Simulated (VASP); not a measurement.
Write the native input for VASP 6.6.1 that does the following.

| Property | Result |
| --- | --- |
| Task | single point |
| Functional | PBEsol |
| Potentials or basis | VASP PAW PBE potentials, release 64 (Cd, Te) |
| Cutoff | 520 eV |
| k mesh | 2 × 2 × 2 |
| Occupations | fermi-dirac, width 0.02 eV |
| Spin | no spin polarisation |
| Dipole correction | no |
| Further INCAR settings | LREAL = Auto; ALGO = Normal; EDIFF = 1e-07; NBANDS = 86 |

The structure of CdTe lies in POSCAR:

```
CdTe
1.0
    0.0000000000      6.5598024895      6.5598024895
    6.5598024895      0.0000000000      6.5598024895
    6.5598024895      6.5598024895      0.0000000000
Cd Te
8 8
Direct
    0.0002431476      0.0043656802     -0.0049734729
   -0.0025123470      0.0010031552      0.4988567118
   -0.0005809626      0.4976018722      0.0012355555
    0.0006614528      0.4982358852      0.5012411586
    0.5033649268      0.0006676268     -0.0031777634
    0.4960809423      0.0014277869      0.5005165941
    0.4992015393      0.4992930054     -0.0001333119
    0.4976995886      0.4997691631      0.5008324573
    0.1253176451      0.1257958607      0.1257975376
    0.1209371016      0.1272932381      0.6236659574
    0.1215345281      0.6287889775      0.1261598198
    0.1290817828      0.6252337638      0.6235943851
    0.6288073470      0.1166381154      0.1221552023
    0.6305443657      0.1253369292      0.6246015039
    0.6255681488      0.6247580635      0.1281665875
    0.6233555060      0.6240722959      0.6307942970
```

One way to write it, as run:

INCAR

```
PREC = Accurate
ENCUT = 520
EDIFF = 1E-7
ISMEAR = -1
SIGMA = 0.02
LREAL = Auto
LASPH = T
NELM = 80
ALGO = Normal
ISIF = 2
LWAVE = F
LCHARG = F
GGA = PS
NBANDS = 86
```

KPOINTS

```
regular mesh
0
Gamma
  2 2 2
```

Potentials or basis: VASP PAW PBE potentials, release 64 (Cd, Te).

Command:

```bash
$ cat potpaw_PBE.64/Cd/POTCAR potpaw_PBE.64/Te/POTCAR > POTCAR
$ mpirun -np 1 vasp_std > vasp.out
```

It gave:

The pressure is -0.8 GPa and the largest force is 0.496 eV/Å. The band gap on the k mesh is 0.52 eV.

Caveat: the atoms stand as in a frame of molecular dynamics; semilocal functionals underestimate gaps, and a narrow one can read as zero; the PAW data sets were made with another functional, which shifts forces and pressure a little; spin-orbit coupling is left out, which moves the levels of the heavy elements.

Run time: 9.8 min on 1 thread of Intel(R) Xeon(R) Platinum 8559C (Emerald Rapids) (shared host), peak memory 0.79 GiB.
